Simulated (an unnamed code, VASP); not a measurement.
## WS2 in VASP and in the unnamed code

INCAR

```
PREC     = Accurate       # precision mode
ENCUT    = 520            # plane-wave cutoff, eV
EDIFF    = 1E-7           # SCF threshold, eV
ISMEAR   = 0              # smearing method
SIGMA    = 0.05           # smearing width, eV
LREAL    = False          # projectors in reciprocal space
LASPH    = True           # aspherical terms in the spheres
NELM     = 80             # most SCF steps
ALGO     = Normal         # electronic algorithm
ISIF     = 2              # what is computed and relaxed
LWAVE    = False          # write WAVECAR
LCHARG   = False          # write CHGCAR
LDIPOL   = True         
IDIPOL   = 3            
DIPOL    = 0.5 0.5 0.391
GGA      = PE             # functional
IVDW     = 12             # dispersion correction
NBANDS   = 35             # bands
```

File KPOINTS:

```
Automatic mesh
0
Gamma
  9 9 1
```

POSCAR

```
WS2
1.0
    3.1595457497      0.0000000000      0.0000000000
   -1.5797728749      2.7362468836      0.0000000000
    0.0000000000      0.0000000000     23.8042575719
S W
4 2
Direct
    0.3333333333      0.6666666667      0.1890418126
    0.3333333333      0.6666666667      0.3214605103
    0.3333333333      1.1666666667      0.4596710800
    0.3333333333      1.1666666667      0.5920897776
    0.6666666667      0.3333333333      0.2552511581
    0.6666666667      0.8333333333      0.5258804254
```

Input for the unnamed code:

```yaml
crystal:
  lattice:
    - [3.1595457497, 0.0, 0.0]
    - [-1.5797728749, 2.7362468836, 0.0]
    - [0.0, 0.0, 23.8042575719]
  atoms:
    - { symbol: S, position: [0.3333333333, 0.6666666667, 0.1890418126] }
    - { symbol: W, position: [0.6666666667, 0.3333333333, 0.2552511581] }
    - { symbol: S, position: [0.3333333333, 0.6666666667, 0.3214605103] }
    - { symbol: S, position: [0.3333333333, 1.1666666667, 0.45967108] }
    - { symbol: W, position: [0.6666666667, 0.8333333333, 0.5258804254] }
    - { symbol: S, position: [0.3333333333, 1.1666666667, 0.5920897776] }
basis:
  ecutwfc: 420
kpoints:
  mp_grid: { grid: [9, 9, 1] }
hamiltonian:
  xc: pbe
  pseudopotentials: { kind: paw, paw: { folder: soft_1 } }
  dispersion: d3bj
scf:
  occupations: { method: gaussian, width: 0.05 }
output:
  forces: true
  eigenvalues: true
efield:
  axis: 3
  dipole_correction: true
  ramp_width: 0.04
```

Alike in both runs: task single point; functional PBE; dispersion D3(BJ); k mesh 9 × 9 × 1; occupations gaussian, width 0.05 eV; no spin polarisation.

|  | VASP | unnamed code |
| --- | --- | --- |
| version | VASP 6.6.1 | unnamed code |
| potentials or method | VASP PAW PBE potentials, release 64 (S, W_sv) | scalar-relativistic, plane waves, PAW |
| plane-wave cutoff (eV) | 520 | 420 |
| valence electrons in the cell | 52 | 52 |

|  | VASP | unnamed code | unnamed code less VASP |
| --- | --- | --- | --- |
| gap on the k mesh at the Fermi level (eV) | 1.69 | 1.68 | -0.011 |
| least direct gap on the mesh (eV) | 1.91 | 1.91 | -0.003 |
| rms of the force components (eV/Å) | 0.019 | 0.019 | 0.0000 |

Neither program's run includes spin-orbit coupling.

Cost of the runs:

- unnamed code: 23 s of wall time on 1 thread of an Arm Neoverse V1, started by `dft run input.yaml --threads 1 --pin off --max-ram 3072MiB --backend cpu --events-out ev --progress --plain --runs-dir out`.

Each run was timed once on a shared host, so it is rough. A time includes anything else that the run computed. The unnamed code was a development build.
